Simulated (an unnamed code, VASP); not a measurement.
**NaSc in VASP and in the unnamed code**

```
Na Sc
1.0
     0.00000    3.85961    3.85961
     3.85961    0.00000    3.85961
     3.85961    3.85961    0.00000
Na Sc
2 2
Direct
  0.00000 0.00000 0.00000
  0.25000 0.25000 0.25000
  0.50000 0.50000 0.50000
  0.75000 0.75000 0.75000
```

Alike in both runs: functional PBE; k mesh 10 × 10 × 10; occupations gaussian, width 0.1 eV; no spin polarisation.

The unnamed code relaxed the structure, and its values are those at the end. VASP's run is a single point on that final structure, the one shown.

```csv
,VASP,unnamed code
version,VASP 6.6.1,unnamed code
potentials or method,"VASP PAW PBE potentials, release 64 (Na_pv, Sc_sv)","scalar-relativistic, plane waves, PAW"
plane-wave cutoff (eV),520,420
valence electrons in the cell,36,40
```

```csv
,VASP,unnamed code,unnamed code less VASP
gap on the k mesh at the Fermi level (eV),none,none,-
pressure (GPa),0.0,0.0,+0.01
```

A gap of «none» marks a metal or a gap that the smearing closes. VASP's potentials hold 36 valence electrons a cell and the unnamed code's 40, so a difference there can come from the potentials and not from the codes.

Cost of the runs:

- unnamed code: 15 s of wall time on 1 thread of an Arm Neoverse V1, started by `dft run input.yaml --threads 1 --pin off --max-ram 2560MiB --backend cpu --events-out ev --progress --plain --runs-dir out`.

Each time is that of a single run on a host shared with other jobs, which can slow it. The unnamed code's time covers its whole relaxation, of 2 steps. The unnamed code was a development build. These times show the scale of the cost.
